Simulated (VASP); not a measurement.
Write the native input for VASP 6.6.1 that does the following.

```yaml
Task: relaxation of cell and atoms
Functional: PBE
Potentials_or_basis: VASP PAW PBE potentials, release 64 (Li_sv, Sc_sv, S)
Cutoff: 600 eV
k_mesh: 5 × 5 × 5
Occupations: gaussian, width 0.2 eV
Spin: no spin polarisation
Dipole_correction: no
Further_INCAR_settings: ALGO = Normal; EDIFF = 1e-07; IBRION = 2; EDIFFG = -0.08; NSW = 36; ISIF = 3
```

The structure of Li2ScS2 lies in POSCAR:

```
Li2ScS2
1.0
    2.0626186200      1.1908534100      5.9686338500
   -2.0626186200      1.1908534100      5.9686338500
    0.0000000000     -2.3817068300      5.9686338500
Li Sc S
2 1 2
Direct
    0.3225500900      0.3225500900      0.3225500900
    0.6774499100      0.6774499100      0.6774499100
    0.5000000000      0.5000000000      0.5000000000
    0.2097479700      0.2097479700      0.2097479700
    0.7902520300      0.7902520300      0.7902520300
```

The cell was generated, and may not be a known phase.

The input as run:

INCAR

```
SYSTEM = Li2ScS2
PREC = Accurate
ENCUT = 600
EDIFF = 1E-7
ISMEAR = 0
SIGMA = 0.2
LREAL = .FALSE.
LASPH = .TRUE.
NELM = 60
ALGO = Normal
ISIF = 3
LWAVE = .FALSE.
LCHARG = .FALSE.
GGA = PE
IBRION = 2
NSW = 36
EDIFFG = -0.08
```

KPOINTS

```
Automatic mesh
0
G
  5 5 5
  0 0 0
```

Potentials or basis: VASP PAW PBE potentials, release 64 (Li_sv, Sc_sv, S).

Run with:

```bash
$ cat potpaw_PBE.64/Li_sv/POTCAR potpaw_PBE.64/Sc_sv/POTCAR potpaw_PBE.64/S/POTCAR > POTCAR
$ mpirun -np 1 vasp_std > vasp.out
```

Results of the run:

```json
{
 "Relaxed volume": "16.25 Å³/atom",
 "Relaxed cell": "a = 7.213 Å, b = 7.213 Å, c = 7.213 Å, α = 29.64°, β = 29.64°, γ = 29.64°",
 "Space group after relaxing (to 0.1 Å)": "R-3m (No. 166)",
 "Energy gained by relaxing": "784.3 meV/atom",
 "Ionic steps": "24",
 "Pressure after relaxing": "0.1 GPa",
 "Largest force after relaxing": "0.073 eV/Å",
 "Band gap on the k mesh": "zero (an odd number of electrons rules out a gap without spin polarisation)"
}
```

Caveat: the cutoff is under 1.25 times the usual one of these potentials, so pressure, stress and relaxed cells hold a basis-set (Pulay) error; the relaxation stopped at a loose force limit of 0.08 eV/Å, so its end isn't a converged minimum.

Run time: 33 min on 1 thread of Intel(R) Xeon(R) Platinum 8488C (Sapphire Rapids), on a shared host, peak memory 0.46 GiB.
